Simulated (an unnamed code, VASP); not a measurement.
NbZn3: VASP beside the unnamed code

```
Nb Zn
1.0
     4.01268    0.00000    0.00000
     0.00000    4.01268    0.00000
     0.00000    0.00000    3.93400
Nb Zn
1 3
Direct
  0.00000 0.00000 0.00000
  0.00000 0.50000 0.50000
  0.50000 0.00000 0.50000
  0.50000 0.50000 0.00000
```

Change from the starting cell: equal xx and yy strain of +2 %, crystal datasets.

Alike in both runs: task electric field gradients; functional PBEsol; k mesh 10 × 10 × 10; occupations fermi-dirac, width 0.05 eV; no spin polarisation.

|  | VASP | unnamed code |
| --- | --- | --- |
| version | VASP 6.6.1 | unnamed code |
| potentials or method | VASP PAW PBE potentials, release 64 (Nb_sv, Zn), cutoff 520 eV | all-electron PAW with datasets made for the crystal, scalar-relativistic |

```tsv
	VASP	unnamed code	unnamed code less VASP
pressure (GPa)	-9.3	-9.5	-0.23
traceless stress, the component that is largest in VASP (GPa)	1.35	1.33	-0.011
size of Vzz on the site where it differs most (V/Å²)	58.1	61.7	+3.61
```

VASP's potentials were made for PBE, not for PBEsol. The unnamed code ran all-electron here, and VASP with PAW potentials.

Time and hardware:

|  | VASP | unnamed code |
| --- | --- | --- |
| wall time | not given | 57 s |
| run on | 1 core | 1 thread |
| processor | Intel Xeon Platinum 8259CL (Skylake/Cascade Lake) | Arm Neoverse V1 |
| launch command | `mpirun -np 1 vasp_std > vasp.out` | `dft run input.yaml --threads 1 --pin off --max-ram 4096MiB --backend cpu --events-out ev --progress --plain --runs-dir out` |

Each run was timed once on a shared host, so it is rough. A run may also have computed things that aren't shown. The unnamed code was a development build.
